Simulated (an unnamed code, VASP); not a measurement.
# VO3: VASP beside the unnamed code

```
V O
1.0
    -1.64902    1.64902    2.92180
     1.64902   -1.64902    2.92180
     1.64902    1.64902   -2.92180
V O
1 3
Direct
  0.00000 0.00000 0.00000
  0.50000 0.50000 0.00000
  0.25000 0.75000 0.50000
  0.75000 0.25000 0.50000
```

Alike in both runs: functional PBE; k mesh 8 × 8 × 8; occupations gaussian, width 0.1 eV; collinear spin.

The unnamed code relaxed the structure, and its values are those at the end. VASP's run is a single point on that final structure, the one shown.

```csv
,VASP,unnamed code
version,VASP 6.6.1,unnamed code
potentials or method,"VASP PAW PBE potentials, release 64 (V_sv, O)","scalar-relativistic, plane waves, PAW"
plane-wave cutoff (eV),520,420
valence electrons in the cell,31,31
```

|  | VASP | unnamed code | unnamed code less VASP |
| --- | --- | --- | --- |
| gap on the k mesh at the Fermi level (eV) | none | none | - |
| pressure (GPa) | 0.5 | 0.1 | -0.39 |
| net moment per atom (μB) | 0.25 | 0.25 | 0.000 |
| size of the moment on the site where the two differ most (μB) | 0.72 | 0.62 | -0.098 |

Site moments also hang on the region over which each program counts them. A gap of «none» marks a metal or a gap that the smearing closes.

Time and hardware:

- unnamed code: 98 s of wall time on 1 thread of an Intel Xeon Platinum 8259CL (Skylake/Cascade Lake), started by `dft run input.yaml --threads 1 --pin off --max-ram 2560MiB --backend cpu --events-out ev --progress --plain --runs-dir out`.

Each time is that of a single run on a host shared with other jobs, which can slow it. The unnamed code's time covers its whole relaxation, of 10 steps. The unnamed code was a development build.
